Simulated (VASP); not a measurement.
# CsSe (Fm-3m) in VASP: a series of runs

Runs on CsSe. Level: PBE. Tasks: relaxation of cell and atoms, single point.

All numbers are computed with VASP 6.6.1; they aren't measurements. Logs are shortened: lines on timing, memory, paths and dates and some standing lists are left out, and cuts for length are marked.

**1. The cell of the first run**

The structure is cubic, space group Fm-3m (No. 225). The conventional cell has a = 6.625 Å, b = 6.625 Å, c = 6.625 Å, α = 90.00°, β = 90.00°, γ = 90.00°. Within 4.4 Å of Cs (site symmetry m-3m) lie 6 Se at 3.31 Å. Se (site symmetry m-3m) has 6 Cs at 3.31 Å within 4.4 Å.

**2. Relaxation of cell and atoms, PBE**

Contents of INCAR:

```
ALGO = Normal ; EDIFF = 1E-6
EDIFFG = -0.04 ; ENCUT = 600
GGA = PE ; IBRION = 2
ISIF = 3 ; ISMEAR = 0
LASPH = T ; LCHARG = F
LREAL = F ; LWAVE = F
NELM = 80 ; NSW = 90
PREC = Accurate ; SIGMA = 0.1
```

Contents of KPOINTS:

```
k-points
0
Gamma
  4 4 4
```

Contents of POSCAR:

```
CsSe
1.0
    0.0000000000      3.3125112390      3.3125112390
    3.3125112390      0.0000000000      3.3125112390
    3.3125112390      3.3125112390      0.0000000000
Cs Se
1 1
Direct
    0.0000000000      0.0000000000      0.0000000000
    0.5000000000      0.5000000000      0.5000000000
```

Potentials or basis: VASP PAW PBE potentials, release 64 (Cs_sv, Se).

On the command line:

```bash
$ cat potpaw_PBE.64/Cs_sv/POTCAR potpaw_PBE.64/Se/POTCAR > POTCAR
$ mpirun -np 1 vasp_std > vasp.out
```

OUTCAR:

```text
EDIFF = 1E-6
   EDIFFG = -0.04
   ENCUT = 600
   GGA = PE
   IBRION = 2
   ISIF = 3
   ISMEAR = 0
   LASPH = T
   LREAL = F
   NELM = 80
   NSW = 90
   PREC = Accurate

 ion  position               nearest neighbor table
   1  0.000  0.000  0.000-
   2  0.500  0.500  0.500-

  LATTYP: Found a face centered cubic cell.
 ALAT       =     6.6250224780

  Lattice vectors:

 A1 = (   0.0000000000,   3.3125112390,   3.3125112390)
 A2 = (   3.3125112390,   0.0000000000,   3.3125112390)
 A3 = (   3.3125112390,   3.3125112390,   0.0000000000)

Analysis of symmetry for initial positions (statically):
=====================================================================
 Subroutine PRICEL returns:
 Original cell was already a primitive cell.

 Routine SETGRP: Setting up the symmetry group for a
 face centered cubic supercell.

 Subroutine GETGRP returns: Found 48 space group operations
 (whereof 48 operations were pure point group operations)
 out of a pool of 48 trial point group operations.

The static configuration has the point symmetry O_h .

Analysis of symmetry for dynamics (positions and initial velocities):
=====================================================================
 Subroutine PRICEL returns:
 Original cell was already a primitive cell.

 Routine SETGRP: Setting up the symmetry group for a
 face centered cubic supercell.

 Subroutine GETGRP returns: Found 48 space group operations
 (whereof 48 operations were pure point group operations)
 out of a pool of 48 trial point group operations.

The dynamic configuration has the point symmetry O_h .

 Subroutine INISYM returns: Found 48 space group operations
 (whereof 48 operations are pure point group operations),
 and found     1 'primitive' translations

----------------------------------------------------------------------------------------

                                     Primitive cell

  volume of cell :      72.6946

  direct lattice vectors                    reciprocal lattice vectors
     0.000000000  3.312511239  3.312511239    -0.150942884  0.150942884  0.150942884
     3.312511239  0.000000000  3.312511239     0.150942884 -0.150942884  0.150942884
     3.312511239  3.312511239  0.000000000     0.150942884  0.150942884 -0.150942884

  length of vectors
     4.684598320  4.684598320  4.684598320     0.261440744  0.261440744  0.261440744

  position of ions in fractional coordinates (direct lattice)
     0.000000000  0.000000000  0.000000000
     0.500000000  0.500000000  0.500000000

  ion indices of the primitive-cell ions
   primitive index   ion index
                 1           1
                 2           2

----------------------------------------------------------------------------------------

 KPOINTS: k-points

Automatic generation of k-mesh.
 Grid dimensions read from file:
 generate k-points for:    4    4    4

 Generating k-lattice:

  Cartesian coordinates                     Fractional coordinates (reciprocal lattice)
    -0.037735721  0.037735721  0.037735721     0.250000000  0.000000000  0.000000000
     0.037735721 -0.037735721  0.037735721     0.000000000  0.250000000  0.000000000
     0.037735721  0.037735721 -0.037735721     0.000000000  0.000000000  0.250000000

  Length of vectors
     0.065360186  0.065360186  0.065360186

  Shift w.r.t. Gamma in fractional coordinates (k-lattice)
     0.000000000  0.000000000  0.000000000

 Subroutine IBZKPT returns following result:
 ===========================================

 Found      8 irreducible k-points:

 Following reciprocal coordinates:
            Coordinates               Weight
  0.000000  0.000000  0.000000      1.000000
  0.250000  0.000000  0.000000      8.000000
  0.500000  0.000000  0.000000      4.000000
  0.250000  0.250000  0.000000      6.000000
  0.500000  0.250000  0.000000     24.000000
 -0.250000  0.250000  0.000000     12.000000
  0.500000  0.500000  0.000000      3.000000
 -0.250000  0.500000  0.250000      6.000000
   k-points           NKPTS =      8   k-points in BZ     NKDIM =      8   number of bands    NBANDS=     11
   number of dos      NEDOS =    301   number of ions     NIONS =      2
   total plane-waves  NPLWV =  64000
   dimension x,y,z NGX =    40 NGY =   40 NGZ =   40
   dimension x,y,z NGXF=    80 NGYF=   80 NGZF=   80
   ions per type =               1   1
   NGX,Y,Z   is equivalent  to a cutoff of  14.20, 14.20, 14.20 a.u.
   NGXF,Y,Z  is equivalent  to a cutoff of  28.39, 28.39, 28.39 a.u.
 SYSTEM =  unknown system
   PREC   = accura    normal or accurate (medium, high low for compatibility)
   ISTART =      0    job   : 0-new  1-cont  2-samecut
   ICHARG =      2    charge: 1-file 2-atom 10-const
   ISPIN  =      1    spin polarized calculation?
   LNONCOLLINEAR =      F non collinear calculations
   LSORBIT =      F    spin-orbit coupling
   LASPH  =      T    aspherical Exc in radial PAW
   ENCUT  =  600.0 eV  44.10 Ry    6.64 a.u.   9.36  9.36  9.36*2*pi/ulx,y,z
[... 63 lines left out ...]
      2     -10.0183      2.00000
      3      -5.9541      2.00000
      4      -5.9541      2.00000
      5      -5.9541      2.00000
      6       1.0300      0.27520
      7       1.0300      0.27520
      8       1.0300      0.27520
      9       5.3315      0.00000
     10       6.0642      0.00000
     11       6.0642      0.00000

 k-point     2 :       0.2500    0.0000    0.0000
  band No.  band energies     occupation
      1     -19.2017      2.00000
      2     -10.2153      2.00000
      3      -5.9591      2.00000
      4      -5.9591      2.00000
      5      -5.8052      2.00000
      6       0.0942      2.00000
      7       0.4955      2.00000
      8       0.4955      2.00000
      9       6.1641      0.00000
     10       6.9591      0.00000
     11       6.9591      0.00000

 k-point     3 :       0.5000    0.0000    0.0000
  band No.  band energies     occupation
      1     -19.1591      2.00000
      2     -10.4017      2.00000
      3      -5.9627      2.00000
      4      -5.9627      2.00000
      5      -5.6636      2.00000
      6      -0.5789      2.00000
      7       0.0690      2.00000
      8       0.0690      2.00000
      9       7.4591      0.00000
     10       7.6732      0.00000
     11       8.8130      0.00000
[... 189 lines left out ...]
 VOLUME and BASIS-vectors are now :
 -----------------------------------------------------------------------------
  energy-cutoff  :      600.00
  volume of cell :      108.62
      direct lattice vectors                 reciprocal lattice vectors
    -0.000000000  3.786958815  3.786958815    -0.132032067  0.132032067  0.132032067
     3.786958815  0.000000000  3.786958815     0.132032067 -0.132032067  0.132032067
     3.786958815  3.786958815  0.000000000     0.132032067  0.132032067 -0.132032067

 POSITION                                       TOTAL-FORCE (eV/Angst)
 -----------------------------------------------------------------------------------
      3.78696      3.78696      0.00000        -0.000000     -0.000000     -0.000000
      3.78696      3.78696      3.78696         0.000000      0.000000      0.000000
 -----------------------------------------------------------------------------------
    total drift:                                0.000000     -0.000000     -0.000000

  FREE ENERGIE OF THE ION-ELECTRON SYSTEM (eV)
  ---------------------------------------------------
  free  energy   TOTEN  =        -5.2141354208 eV

  energy  without entropy=       -5.1636361118  energy(sigma->0) =       -5.18888577

--------------------------------------- Ionic step        5  -------------------------------------------

 number of electron      14.9999999 magnetization

 Free energy of the ion-electron system (eV)
  ---------------------------------------------------
  ext. energy  EPLUGINS =         0.00000000
  ---------------------------------------------------
  free energy    TOTEN  =        -5.23825823 eV

  energy without entropy =       -5.19646278  energy(sigma->0) =       -5.21736051

 E-fermi :  -0.7640     XC(G=0):  -7.1099

 val. band max:       -0.7729415508   @ k =  -0.2500   0.2500   0.0000
 cond. band min:      -0.6733673647   @ k =   0.5000   0.5000   0.0000
 fundamental gap:      0.0995741861
 Fermi energy:        -0.7640329188

 k-point     1 :       0.0000    0.0000    0.0000
  band No.  band energies     occupation
      1     -20.9726      2.00000
      2     -11.2926      2.00000
      3      -7.7418      2.00000
      4      -7.7418      2.00000
      5      -7.7418      2.00000
      6      -0.5936      0.01596
      7      -0.5936      0.01596
      8      -0.5936      0.01596
      9       2.8702      0.00000
     10       4.7105      0.00000
     11       4.7105      0.00000

 k-point     2 :       0.2500    0.0000    0.0000
  band No.  band energies     occupation
      1     -20.9638      2.00000
      2     -11.3366      2.00000
      3      -7.7477      2.00000
      4      -7.7477      2.00000
      5      -7.7192      2.00000
      6      -1.1674      2.00000
      7      -0.8423      1.73155
      8      -0.8423      1.73155
      9       4.1124      0.00000
     10       4.7492      0.00000
     11       5.3627      0.00000

 k-point     3 :       0.5000    0.0000    0.0000
  band No.  band energies     occupation
      1     -20.9550      2.00000
      2     -11.3799      2.00000
      3      -7.7533      2.00000
      4      -7.7533      2.00000
      5      -7.6974      2.00000
      6      -1.5850      2.00000
      7      -1.0592      1.99997
      8      -1.0592      1.99997
      9       5.1818      0.00000
     10       5.4105      0.00000
     11       6.5818      0.00000
[... 81 lines left out ...]
 VOLUME and BASIS-vectors are now :
 -----------------------------------------------------------------------------
  energy-cutoff  :      600.00
  volume of cell :       98.94
      direct lattice vectors                 reciprocal lattice vectors
    -0.000000000  3.670935942  3.670935942    -0.136205046  0.136205046  0.136205046
     3.670935942  0.000000000  3.670935942     0.136205046 -0.136205046  0.136205046
     3.670935942  3.670935942  0.000000000     0.136205046  0.136205046 -0.136205046

 POSITION                                       TOTAL-FORCE (eV/Angst)
 -----------------------------------------------------------------------------------
      0.00000      0.00000      0.00000        -0.000000     -0.000000     -0.000000
      3.67094      3.67094      3.67094         0.000000      0.000000      0.000000
 -----------------------------------------------------------------------------------
    total drift:                                0.000000     -0.000000     -0.000000

  FREE ENERGIE OF THE ION-ELECTRON SYSTEM (eV)
  ---------------------------------------------------
  free  energy   TOTEN  =        -5.2382582341 eV

  energy  without entropy=       -5.1964627775  energy(sigma->0) =       -5.21736051

 reached required accuracy - stopping structural energy minimisation
```

Wall time 30 s (1 thread of AMD EPYC 9R45 (Zen 5), shared host); peak memory 0.21 GiB.

Results:

- Free energy: -5.2383 eV
- Relaxed volume: 49.47 Å³/atom
- Relaxed cell: a = 5.191 Å, b = 5.191 Å, c = 5.191 Å, α = 60.00°, β = 60.00°, γ = 60.00°
- Space group after relaxing (to 0.1 Å): Fm-3m (No. 225)
- Energy gained by relaxing: 162.5 meV/atom
- Ionic steps: 5
- Pressure after relaxing: -0.1 GPa
- Band gap on the k mesh: zero (an odd number of electrons rules out a gap without spin polarisation)

Step by step:
| step | energy change (eV) | largest force (eV/Å) | pressure (GPa) | volume (Å³) |
| --- | --- | --- | --- | --- |
| 1 | 0.0000 | 0.0000 | 5.53 | 72.69 |
| 2 | -0.2793 | 0.0000 | 1.45 | 86.70 |
| 3 | -0.3188 | 0.0000 | 0.46 | 93.64 |
| 4 | -0.3009 | 0.0000 | -0.69 | 108.62 |
| 5 | -0.3251 | 0.0000 | -0.06 | 98.94 |

Final structure:
```
CELL_PARAMETERS angstrom
0.00000 3.67094 3.67094
3.67094 0.00000 3.67094
3.67094 3.67094 0.00000
ATOMIC_POSITIONS crystal
Cs 0.00000 0.00000 0.00000
Se 0.50000 0.50000 0.50000
```

Levels at points of the mesh, in eV from the Fermi level:
```tsv
k point	band 4	band 5	band 6	band 7	band 8	band 9	band 10	band 11
(0.00, 0.00, 0.00)	-6.98	-6.98	0.17	0.17	0.17	3.63	5.47	5.47
(0.50, 0.00, 0.00)	-6.99	-6.93	-0.82	-0.30	-0.30	5.95	6.17	7.35
(0.50, 0.50, 0.00)	-7.09	-7.09	-0.10	0.09	0.09	4.07	5.96	7.15
```

Caveat: the k points lie up to 0.37 Å⁻¹ apart in the final cell, too coarse for converged energies and pressures of a metal; the volume moved by over 15 % at a fixed basis, so the end points are rough; spin-orbit coupling is left out, which moves the levels of the heavy elements; an odd number of electrons without spin polarisation forces a metal; a magnetic or distorted state may lie lower.

**3. Single point, PBE**

This run uses another cell than the first one, of 49.59 Å³/atom.

Contents of INCAR:

```
SYSTEM = CsSe
PREC = Accurate
ENCUT = 520
EDIFF = 1E-7
ISMEAR = 0
SIGMA = 0.1
LREAL = .FALSE.
LASPH = .TRUE.
NELM = 100
ALGO = Normal
ISIF = 2
LWAVE = .FALSE.
LCHARG = .FALSE.
GGA = PE
NBANDS = 14
```

Contents of KPOINTS:

```
Automatic mesh
0
G
  14 14 14
  0 0 0
```

Contents of POSCAR:

```
CsSe
1.0
    0.0000000000      3.6739447905      3.6739447905
    3.6739447905      0.0000000000      3.6739447905
    3.6739447905      3.6739447905      0.0000000000
Cs Se
1 1
Direct
    0.0000000000      0.0000000000      0.0000000000
    0.5000000000      0.5000000000      0.5000000000
```

Potentials or basis: VASP PAW PBE potentials, release 64 (Cs_sv, Se).

On the command line:

```bash
$ cat potpaw_PBE.64/Cs_sv/POTCAR potpaw_PBE.64/Se/POTCAR > POTCAR
$ mpirun -np 1 vasp_std > vasp.out
```

Run time: 77 s. Hardware: 1 thread of AMD EPYC 9R45 (Zen 5), shared host; peak memory 0.3 GiB.

Results (log left out):

```yaml
Free_energy: -5.2294 eV
Pressure: 0.0 GPa
Band_gap_on_the_k_mesh: zero (an odd number of electrons rules out a gap without spin polarisation)
```

Levels at points of the mesh, in eV from the Fermi level:
```
           k point  band 6  band 7  band 8  band 9  band 10  band 11
(0.00, 0.00, 0.00)    0.17    0.17    0.17    3.62     5.47     5.47
(0.50, 0.00, 0.00)   -0.82   -0.30   -0.30    5.93     6.16     7.34
(0.50, 0.50, 0.00)   -0.11    0.09    0.09    4.07     5.94     7.14
```

Caveat: spin-orbit coupling is left out, which moves the levels of the heavy elements; an odd number of electrons without spin polarisation forces a metal; a magnetic or distorted state may lie lower.

**4. Relaxation of cell and atoms, PBE**

This run uses another cell than the first one, of 48.06 Å³/atom.

Contents of INCAR:

```
SYSTEM = CsSe
PREC = Accurate
ENCUT = 600
EDIFF = 1E-6
ISMEAR = 0
SIGMA = 0.1
LREAL = .FALSE.
LASPH = .TRUE.
NELM = 80
ALGO = Normal
ISIF = 3
LWAVE = .FALSE.
LCHARG = .FALSE.
GGA = PE
IBRION = 2
NSW = 100
EDIFFG = -0.01
```

Contents of KPOINTS:

```
regular mesh
0
G
  14 14 14
  0 0 0
```

Contents of POSCAR:

```
CsSe
1.0
    0.0000000000      3.6357785810      3.6357785810
    3.6357785810      0.0000000000      3.6357785810
    3.6357785810      3.6357785810      0.0000000000
Cs Se
1 1
Direct
    0.0000000000      0.0000000000      0.0000000000
    0.5000000000      0.5000000000      0.5000000000
```

On the command line:

```bash
$ cat potpaw_PBE.64/Cs_sv/POTCAR potpaw_PBE.64/Se/POTCAR > POTCAR
$ mpirun -np 1 vasp_std > vasp.out
```

Run time: 2.8 min. Hardware: 1 thread of AMD EPYC 9R45 (Zen 5), shared host; peak memory 0.35 GiB.

The run converged. Its results:

* Free energy: -5.2293 eV
* Relaxed volume: 49.79 Å³/atom
* Relaxed cell: a = 5.203 Å, b = 5.203 Å, c = 5.203 Å, α = 60.00°, β = 60.00°, γ = 60.00°
* Space group after relaxing (to 0.1 Å): Fm-3m (No. 225)
* Energy gained by relaxing: 1.8 meV/atom
* Ionic steps: 4
* Pressure after relaxing: 0.0 GPa
* Band gap on the k mesh: zero (an odd number of electrons rules out a gap without spin polarisation)

Step by step:
```
step  energy change (eV)  largest force (eV/Å)  pressure (GPa)  volume (Å³)
   1              0.0000                0.0000            0.35        96.12
   2             -0.0024                0.0000            0.19        97.58
   3             -0.0035                0.0000           -0.04       100.04
   4             -0.0036                0.0000            0.00        99.58
```

Final structure:
```yaml
crystal:
  lattice:
    - [0.00000, 3.67891, 3.67891]
    - [3.67891, 0.00000, 3.67891]
    - [3.67891, 3.67891, 0.00000]
  atoms:
    - { symbol: Cs, position: [0.00000, 0.00000, 0.00000] }
    - { symbol: Se, position: [0.50000, 0.50000, 0.50000] }
```

Levels at points of the mesh, in eV from the Fermi level:
```tsv
k point	band 5	band 6	band 7	band 8	band 9	band 10	band 11
(0.00, 0.00, 0.00)	-6.99	0.16	0.16	0.16	3.61	5.47	5.47
(0.50, 0.00, 0.00)	-6.95	-0.82	-0.29	-0.29	5.92	6.15	7.33
(0.50, 0.50, 0.00)	-7.10	-0.11	0.08	0.08	4.07	5.93	7.13
```

Caveat: spin-orbit coupling is left out, which moves the levels of the heavy elements; an odd number of electrons without spin polarisation forces a metal; a magnetic or distorted state may lie lower.

**5. The runs side by side**

| task | cell | k mesh | cutoff (eV) | gap on the mesh (eV) | pressure (GPa) | relaxed volume (Å³/atom) |
| --- | --- | --- | --- | --- | --- | --- |
| relaxation of cell and atoms | relaxed from a = 4.685 Å, angles 60.0°, 2 atoms | 4 × 4 × 4 | 600 | none | -0.1 | 49.47 |
| single point | a = 5.196 Å, angles 60.0°, 2 atoms | 14 × 14 × 14 | 520 | none | 0.0 | - |
| relaxation of cell and atoms | relaxed from a = 5.142 Å, angles 60.0°, 2 atoms | 14 × 14 × 14 | 600 | none | 0.0 | 49.79 |

Alike in all rows: level PBE; potentials or basis VASP PAW PBE potentials, release 64 (Cs_sv, Se); no spin polarisation; smearing gaussian 0.1 eV.

Caveats: some runs use coarse meshes; spin-orbit coupling is left out, which moves the levels of the heavy elements; an odd number of electrons without spin polarisation forces a metal; a magnetic or distorted state may lie lower; the volume moved by over 15 % at a fixed basis, so the end points are rough (at least some runs).

Absolute energies hang on the potentials; compare differences alone.

The gap in the log of VASP goes by the Fermi energy; the results here count the filled bands.